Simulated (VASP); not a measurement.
## Sn: single point with PBE

The system is Sn.

```
CELL_PARAMETERS angstrom
-2.94014 2.94014 1.59930
2.94014 -2.94014 1.59930
2.94014 2.94014 -1.59930
ATOMIC_POSITIONS crystal
Sn 0.00000 0.00000 0.00000
Sn 0.75000 0.25000 0.50000
```

```
Program                : VASP 6.6.1
Task                   : single point
Functional             : PBE
Potentials or basis    : VASP PAW PBE potentials, release 64 (Sn_d)
Cutoff                 : 520 eV
k mesh                 : 9 × 9 × 9
Occupations            : gaussian, width 0.011 eV
Spin                   : no spin polarisation
Dipole correction      : no
Further INCAR settings : ALGO = Fast; EDIFF = 1e-06; NBANDS = 21
```

The pressure is 1.4 GPa and the band gap on the k mesh is zero (bands 14 and 15 overlap by 3.97 eV).

Stress tensor (GPa, compression positive):
```
1.51 0.00 0.00
0.00 1.51 0.00
0.00 0.00 1.09
```

Levels at points of the mesh, in eV from the Fermi level:
```csv
k point,band 10,band 11,band 12,band 13,band 14,band 15,band 16,band 17,band 18,band 19
"(0.00, 0.00, 0.00)",-21.17,-11.00,-3.71,-1.94,-1.94,2.99,6.12,6.12,6.74,6.84
```

Run time: 37 s on 1 thread of Intel(R) Xeon(R) 6975P-C (Granite Rapids), with other jobs on the host, peak memory 0.24 GiB.

Caveat: spin-orbit coupling is left out, which moves the levels of the heavy elements.
